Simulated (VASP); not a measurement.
# ZnSe (F-43m) in VASP: single point with LDA

Aim: the single point of ZnSe with LDA.

Everything below comes from runs of VASP 6.6.1. Logs are shortened: lines on timing, memory, paths and dates and some standing lists are left out, and cuts for length are marked.

**1. The cell of the first run**

Symmetry: F-43m, No. 216, cubic system. The conventional cell has a = 5.567 Å, b = 5.567 Å, c = 5.567 Å, α = 90.00°, β = 90.00°, γ = 90.00°. Within 3.2 Å of Zn (site symmetry -43m) lie 4 Se at 2.41 Å. Se (site symmetry -43m) has 4 Zn at 2.41 Å within 3.2 Å.

**2. Single point, LDA**

File INCAR:

```
SYSTEM = ZnSe
PREC = Accurate
ENCUT = 500
EDIFF = 1E-6
ISMEAR = 0
SIGMA = 0.02
LREAL = .False.
LASPH = .True.
NELM = 120
ALGO = Normal
ISIF = 2
LWAVE = .False.
LCHARG = .False.
GGA = CA
NBANDS = 16
GGA_COMPAT = .False.
```

File KPOINTS:

```
Automatic mesh
0
Gamma
  8 8 8
  0 0 0
```

File POSCAR:

```
ZnSe
1.0
    0.0000000000      2.7836603582      2.7836603582
    2.7836603582      0.0000000000      2.7836603582
    2.7836603582      2.7836603582      0.0000000000
Zn Se
1 1
Direct
    0.0000000000      0.0000000000      0.0000000000
    0.2500000000      0.2500000000      0.2500000000
```

Potentials or basis: VASP PAW LDA potentials, release 64 (Zn, Se).

Started as:

```sh
> cat potpaw_LDA.64/Zn/POTCAR potpaw_LDA.64/Se/POTCAR > POTCAR
> mpirun -np 1 vasp_std > vasp.out
```

OUTCAR:

```text
SYSTEM = ZnSe
   PREC = Accurate
   ENCUT = 500
   EDIFF = 1E-6
   ISMEAR = 0
   LREAL = .False.
   LASPH = .True.
   NELM = 120
   ISIF = 2
   GGA = CA

 ion  position               nearest neighbor table
   1  0.000  0.000  0.000-   2 2.41   2 2.41   2 2.41   2 2.41
   2  0.250  0.250  0.250-   1 2.41   1 2.41   1 2.41   1 2.41

  LATTYP: Found a face centered cubic cell.
 ALAT       =     5.5673207164

  Lattice vectors:

 A1 = (   0.0000000000,   2.7836603582,   2.7836603582)
 A2 = (   2.7836603582,   0.0000000000,   2.7836603582)
 A3 = (   2.7836603582,   2.7836603582,   0.0000000000)

Analysis of symmetry for initial positions (statically):
=====================================================================
 Subroutine PRICEL returns:
 Original cell was already a primitive cell.

 Routine SETGRP: Setting up the symmetry group for a
 face centered cubic supercell.

 Subroutine GETGRP returns: Found 24 space group operations
 (whereof 24 operations were pure point group operations)
 out of a pool of 48 trial point group operations.

The static configuration has the point symmetry T_d .

Analysis of symmetry for dynamics (positions and initial velocities):
=====================================================================
 Subroutine PRICEL returns:
 Original cell was already a primitive cell.

 Routine SETGRP: Setting up the symmetry group for a
 face centered cubic supercell.

 Subroutine GETGRP returns: Found 24 space group operations
 (whereof 24 operations were pure point group operations)
 out of a pool of 48 trial point group operations.

The dynamic configuration has the point symmetry T_d .

 Subroutine INISYM returns: Found 24 space group operations
 (whereof 24 operations are pure point group operations),
 and found     1 'primitive' translations

----------------------------------------------------------------------------------------

                                     Primitive cell

  volume of cell :      43.1399

  direct lattice vectors                    reciprocal lattice vectors
     0.000000000  2.783660358  2.783660358    -0.179619614  0.179619614  0.179619614
     2.783660358  0.000000000  2.783660358     0.179619614 -0.179619614  0.179619614
     2.783660358  2.783660358  0.000000000     0.179619614  0.179619614 -0.179619614

  length of vectors
     3.936690232  3.936690232  3.936690232     0.311110298  0.311110298  0.311110298

  position of ions in fractional coordinates (direct lattice)
     0.000000000  0.000000000  0.000000000
     0.250000000  0.250000000  0.250000000

  ion indices of the primitive-cell ions
   primitive index   ion index
                 1           1
                 2           2

----------------------------------------------------------------------------------------

 KPOINTS: Automatic mesh

Automatic generation of k-mesh.
 Grid dimensions read from file:
 generate k-points for:    8    8    8

 Generating k-lattice:

  Cartesian coordinates                     Fractional coordinates (reciprocal lattice)
    -0.022452452  0.022452452  0.022452452     0.125000000  0.000000000  0.000000000
     0.022452452 -0.022452452  0.022452452     0.000000000  0.125000000  0.000000000
     0.022452452  0.022452452 -0.022452452     0.000000000  0.000000000  0.125000000

  Length of vectors
     0.038888787  0.038888787  0.038888787

  Shift w.r.t. Gamma in fractional coordinates (k-lattice)
     0.000000000  0.000000000  0.000000000

 Subroutine IBZKPT returns following result:
 ===========================================

 Found     29 irreducible k-points:

 Following reciprocal coordinates:
            Coordinates               Weight
  0.000000  0.000000  0.000000      1.000000
  0.125000  0.000000  0.000000      8.000000
  0.250000  0.000000  0.000000      8.000000
  0.375000  0.000000  0.000000      8.000000
  0.500000  0.000000  0.000000      4.000000
  0.125000  0.125000  0.000000      6.000000
[... 16 lines left out ...]
  0.500000  0.250000  0.125000     48.000000
 -0.375000  0.250000  0.125000     24.000000
 [... further k-points ...]
   k-points           NKPTS =     29   k-points in BZ     NKDIM =     29   number of bands    NBANDS=     16
   number of dos      NEDOS =    301   number of ions     NIONS =      2
   total plane-waves  NPLWV =  27000
   dimension x,y,z NGX =    30 NGY =   30 NGZ =   30
   dimension x,y,z NGXF=    60 NGYF=   60 NGZF=   60
   ions per type =               1   1
   NGX,Y,Z   is equivalent  to a cutoff of  12.67, 12.67, 12.67 a.u.
   NGXF,Y,Z  is equivalent  to a cutoff of  25.34, 25.34, 25.34 a.u.
 SYSTEM =  ZnSe
   PREC   = accura    normal or accurate (medium, high low for compatibility)
   ISTART =      0    job   : 0-new  1-cont  2-samecut
   ICHARG =      2    charge: 1-file 2-atom 10-const
   ISPIN  =      1    spin polarized calculation?
   LNONCOLLINEAR =      F non collinear calculations
   LSORBIT =      F    spin-orbit coupling
   LASPH  =      T    aspherical Exc in radial PAW
   ENCUT  =  500.0 eV  36.75 Ry    6.06 a.u.   7.18  7.18  7.18*2*pi/ulx,y,z
   NELM   =    120;   NELMIN=  2; NELMDL= -5     # of ELM steps
   EDIFF  = 0.1E-05   stopping-criterion for ELM
   LREAL  =      F    real-space projection
   EDIFFG = 0.1E-04   stopping-criterion for IOM
   NSW    =      0    number of steps for IOM
   IBRION =     -1    ionic relax: 0-MD 1-quasi-New 2-CG
   NFREE  =      0    steps in history (QN), initial steepest desc. (CG)
   ISIF   =      2    stress and relaxation
   ISYM   =      2    0-nonsym 1-usesym 2-fastsym
   POTIM  = 0.5000    time-step for ionic-motion
   TEBEG  =    0.0;   TEEND  =   0.0 temperature during run
   PSTRESS=    0.0 pullay stress
   NELECT =      18.0000    total number of electrons
   NUPDOWN=      -1.0000    fix difference up-down
   EMIN   =  10.00;   EMAX   =-10.00  energy-range for DOS
   EFERMI =   0.00;   METHOD = LEGACY
   ISMEAR =     0;   SIGMA  =   0.02  broadening in eV -4-tet -1-fermi 0-gaus
   EFERMI_NEDOS =   21; number of points for ismear=-14 and -15
   IALGO  =     38    algorithm
   IMIX   =      4    mixing-type and parameters
     AMIX     =   0.40;   BMIX     =  1.00
     AMIX_MAG =   1.60;   BMIX_MAG =  1.00
  volume/ion in A,a.u.               =      21.57       145.56
  Fermi-wavevector in a.u.,A,eV,Ry     =   1.223318  2.311736 20.361218  1.496507
  Thomas-Fermi vector in A             =   2.358433
   LORBIT       =      0    0 simple, 1 ext, 2 COOP (PROOUT), +10 PAW based schemes
   GGA     = CA    functional components
   LHFCALC =     F    Hartree Fock is set to
   AEXX    =    0.0000 exact exchange contribution
   IVDW    =     0    specifies the selected vdW correction
   LEPSILON=     F    determine dielectric tensor
   LRPA    =     F    only Hartree local field effects (RPA)
 non-spin polarized calculation
 Gauss-broadening in eV      SIGMA  =   0.02
  energy-cutoff  :      500.00
  volume of cell :       43.14
 maximum number of plane-waves:      1108
 NGX is ok and might be reduce to    30

 number of electron      17.9999987 magnetization

 Free energy of the ion-electron system (eV)
  ---------------------------------------------------
  ext. energy  EPLUGINS =         0.00000000
  ---------------------------------------------------
  free energy    TOTEN  =        -7.37165681 eV

  energy without entropy =       -7.37165681  energy(sigma->0) =       -7.37165681

 E-fermi :   2.1093     XC(G=0):  -9.9385

 val. band max:        1.9930531882   @ k =   0.0000   0.0000   0.0000
 cond. band min:       3.2832710821   @ k =   0.0000   0.0000   0.0000
 fundamental gap:      1.2902178939
 Fermi energy:         2.1093468843

 k-point     1 :       0.0000    0.0000    0.0000
  band No.  band energies     occupation
      1     -11.6545      2.00000
      2      -4.8932      2.00000
      3      -4.8932      2.00000
      4      -4.8932      2.00000
      5      -4.4845      2.00000
      6      -4.4845      2.00000
[... 8 lines left out ...]
     15      13.5841      0.00000
     16      13.5841      0.00000

 k-point     2 :       0.1250    0.0000    0.0000
  band No.  band energies     occupation
      1     -11.5425      2.00000
      2      -4.8894      2.00000
      3      -4.8757      2.00000
      4      -4.8757      2.00000
      5      -4.4863      2.00000
      6      -4.4863      2.00000
[... 8 lines left out ...]
     15      12.6948      0.00000
     16      12.7399      0.00000

 k-point     3 :       0.2500    0.0000    0.0000
  band No.  band energies     occupation
      1     -11.2498      2.00000
      2      -4.8390      2.00000
      3      -4.8372      2.00000
      4      -4.8372      2.00000
      5      -4.4848      2.00000
      6      -4.4848      2.00000
[... 8 lines left out ...]
     15      12.4434      0.00000
     16      12.5644      0.00000

 k-point     4 :       0.3750    0.0000    0.0000
  band No.  band energies     occupation
      1     -10.9174      2.00000
      2      -4.8068      2.00000
      3      -4.8068      2.00000
      4      -4.6342      2.00000
      5      -4.4727      2.00000
      6      -4.4727      2.00000
[... 8 lines left out ...]
     15      13.6273      0.00000
     16      13.6273      0.00000

 k-point     5 :       0.5000    0.0000    0.0000
  band No.  band energies     occupation
      1     -10.7646      2.00000
      2      -4.7973      2.00000
      3      -4.7973      2.00000
      4      -4.4638      2.00000
      5      -4.4638      2.00000
      6      -4.3049      2.00000
[... 8 lines left out ...]
     15      15.2691      0.00000
     16      15.2691      0.00000

 k-point     6 :       0.1250    0.1250    0.0000
  band No.  band energies     occupation
      1     -11.5051      2.00000
      2      -4.9067      2.00000
      3      -4.8604      2.00000
      4      -4.8604      2.00000
      5      -4.4979      2.00000
      6      -4.4765      2.00000
[... 8 lines left out ...]
     15      13.2411      0.00000
     16      13.8109      0.00000

 k-point     7 :       0.2500    0.1250    0.0000
  band No.  band energies     occupation
      1     -11.2717      2.00000
      2      -4.8934      2.00000
      3      -4.8196      2.00000
      4      -4.8174      2.00000
      5      -4.5045      2.00000
      6      -4.4694      2.00000
[... 8 lines left out ...]
     15      13.6177      0.00000
     16      14.0838      0.00000

 k-point     8 :       0.3750    0.1250    0.0000
  band No.  band energies     occupation
      1     -10.9473      2.00000
      2      -4.8269      2.00000
      3      -4.7836      2.00000
      4      -4.7157      2.00000
      5      -4.4826      2.00000
      6      -4.4612      2.00000
[... 8 lines left out ...]
     15      13.7279      0.00000
     16      14.4136      0.00000

 k-point     9 :       0.5000    0.1250    0.0000
  band No.  band energies     occupation
      1     -10.7256      2.00000
      2      -4.7979      2.00000
      3      -4.7712      2.00000
      4      -4.5189      2.00000
      5      -4.4616      2.00000
      6      -4.3301      2.00000
[... 8 lines left out ...]
     15      14.5273      0.00000
     16      15.2861      0.00000
[... 172 lines left out ...]
 k-point    19 :       0.5000    0.3750    0.0000
  band No.  band energies     occupation
      1     -10.5117      2.00000
      2      -4.8604      2.00000
      3      -4.6385      2.00000
      4      -4.6221      2.00000
      5      -4.4397      2.00000
      6      -4.3035      2.00000
[... 8 lines left out ...]
     15      15.8168      0.00000
     16      16.5656      0.00000

 k-point    20 :      -0.3750    0.3750    0.0000
  band No.  band energies     occupation
      1     -10.4843      2.00000
      2      -4.8112      2.00000
      3      -4.6608      2.00000
      4      -4.5705      2.00000
      5      -4.4609      2.00000
      6      -4.1795      2.00000
[... 8 lines left out ...]
     15      14.0906      0.00000
     16      17.6315      0.00000

 k-point    21 :       0.5000    0.5000    0.0000
  band No.  band energies     occupation
      1     -10.4613      2.00000
      2      -4.8887      2.00000
      3      -4.6116      2.00000
      4      -4.6116      2.00000
      5      -4.4298      2.00000
      6      -4.2833      2.00000
[... 8 lines left out ...]
     15      16.1479      0.00000
     16      16.6200      0.00000

 k-point    22 :       0.3750    0.2500    0.1250
  band No.  band energies     occupation
      1     -11.0198      2.00000
      2      -4.8601      2.00000
      3      -4.7820      2.00000
      4      -4.7555      2.00000
      5      -4.5023      2.00000
      6      -4.4565      2.00000
[... 8 lines left out ...]
     15      14.3656      0.00000
     16      15.5446      0.00000

 k-point    23 :       0.5000    0.2500    0.1250
  band No.  band energies     occupation
      1     -10.7411      2.00000
      2      -4.7942      2.00000
      3      -4.7559      2.00000
      4      -4.6222      2.00000
      5      -4.4719      2.00000
      6      -4.4153      2.00000
[... 8 lines left out ...]
     15      14.6839      0.00000
     16      15.7703      0.00000

 k-point    24 :      -0.3750    0.2500    0.1250
  band No.  band energies     occupation
      1     -10.6162      2.00000
      2      -4.7842      2.00000
      3      -4.7390      2.00000
      4      -4.5255      2.00000
      5      -4.4774      2.00000
      6      -4.2454      2.00000
[... 8 lines left out ...]
     15      14.7919      0.00000
     16      15.6729      0.00000

 [... further k-points ...]
[... 5 lines left out ...]
  --------------------------------------------------------------------------------------
  -------------------------------------------------------------------------------------
  Total        0.1001200      0.1001200      0.1001200      0.0000000      0.0000000     -0.0000000
  in kB        3.7183701      3.7183701      3.7183701      0.0000000      0.0000000     -0.0000000
  external PRESSURE =       3.7183701 kB  Pullay stress =       0.0000000 kB

 VOLUME and BASIS-vectors are now :
 -----------------------------------------------------------------------------
  energy-cutoff  :      500.00
  volume of cell :       43.14
      direct lattice vectors                 reciprocal lattice vectors
     0.000000000  2.783660358  2.783660358    -0.179619614  0.179619614  0.179619614
     2.783660358  0.000000000  2.783660358     0.179619614 -0.179619614  0.179619614
     2.783660358  2.783660358  0.000000000     0.179619614  0.179619614 -0.179619614

 POSITION                                       TOTAL-FORCE (eV/Angst)
 -----------------------------------------------------------------------------------
      0.00000      0.00000      0.00000         0.000000      0.000000     -0.000000
      1.39183      1.39183      1.39183        -0.000000     -0.000000      0.000000
 -----------------------------------------------------------------------------------
    total drift:                               -0.000000     -0.000000      0.000000

  FREE ENERGIE OF THE ION-ELECTRON SYSTEM (eV)
  ---------------------------------------------------
  free  energy   TOTEN  =        -7.3716568088 eV

  energy  without entropy=       -7.3716568088  energy(sigma->0) =       -7.37165681
```

It took 12 s on 1 thread of Intel Xeon 8481C, shared host; peak memory 0.16 GiB.

Results:

| Property | Result |
| --- | --- |
| Free energy | -7.3717 eV |
| Pressure | 0.4 GPa |
| Band gap on the k mesh | 1.29 eV |

Levels at points of the mesh, in eV from the valence-band top:
| k point | band 6 | band 7 | band 8 | band 9 | band 10 | band 11 | band 12 | band 13 |
| --- | --- | --- | --- | --- | --- | --- | --- | --- |
| (0.00, 0.00, 0.00) | -6.48 | 0.00 | 0.00 | 0.00 | 1.29 | 5.68 | 5.68 | 5.68 |
| (0.50, 0.00, 0.00) | -6.30 | -5.64 | -0.96 | -0.96 | 2.47 | 6.27 | 6.27 | 8.49 |
| (0.50, 0.50, 0.00) | -6.28 | -5.07 | -2.40 | -2.40 | 2.69 | 3.31 | 10.93 | 11.46 |
